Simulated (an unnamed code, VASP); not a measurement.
**C in VASP and in the unnamed code**

```xyz
2
Lattice="2.4562 0.0000 0.0000 -1.2281 2.1271 0.0000 0.0000 0.0000 8.5238" Properties=species:S:1:pos:R:3 pbc="T T T"
C     0.0000    1.4181    0.0000
C     1.2281    0.7090    0.0000
```

Alike in both runs: task relaxation of cell and atoms; functional LDA; k mesh 21 × 21 × 6; occupations gaussian, width 0.1 eV; no spin polarisation.

```csv
,VASP,unnamed code
version,VASP 6.6.1,unnamed code
potentials or method,"VASP PAW LDA potentials, release 64 (C), cutoff 600 eV","scalar-relativistic, plane waves, PAW"
valence electrons in the cell,8,8
```

The unnamed code gave:

* gap on the k mesh at the Fermi level, each at its own relaxed structure (eV): none
* relaxed volume (Å³/atom): 22.06
* relaxed cell length with the largest relative difference (Å): 8.525

Problem. Which values does VASP return?

Solution. gap on the k mesh at the Fermi level, each at its own relaxed structure (eV): none; relaxed volume (Å³/atom): 9.31; relaxed cell length with the largest relative difference (Å): 3.594.

The unnamed code warns that its potentials were made for another functional, while VASP's fit it. LDA's correlation is that of Perdew and Zunger in VASP and of Perdew and Wang (1992) in the unnamed code. A gap of «none» marks a metal or a gap that the smearing closes. One of these differences is far larger than is usual between the two programs; its cause wasn't traced.

Noted on VASP's run: the volume moved by over 15 %.

Cost of the runs:

|  | VASP | unnamed code |
| --- | --- | --- |
| wall time | not given | 34 s |
| run on | 1 core | 1 thread |
| processor | Intel Xeon Platinum 8259CL (Skylake/Cascade Lake) | Arm Neoverse N1 |
| launch command | `mpirun -np 1 vasp_std > vasp.out` | `dft run input.yaml --threads 1 --pin off --max-ram 3072MiB --backend cpu --events-out ev --progress --plain --runs-dir out` |

Each run was timed once on a shared host, so it is rough. The unnamed code's time covers its whole relaxation, of 4 steps. The unnamed code was a development build. These times show the scale of the cost.
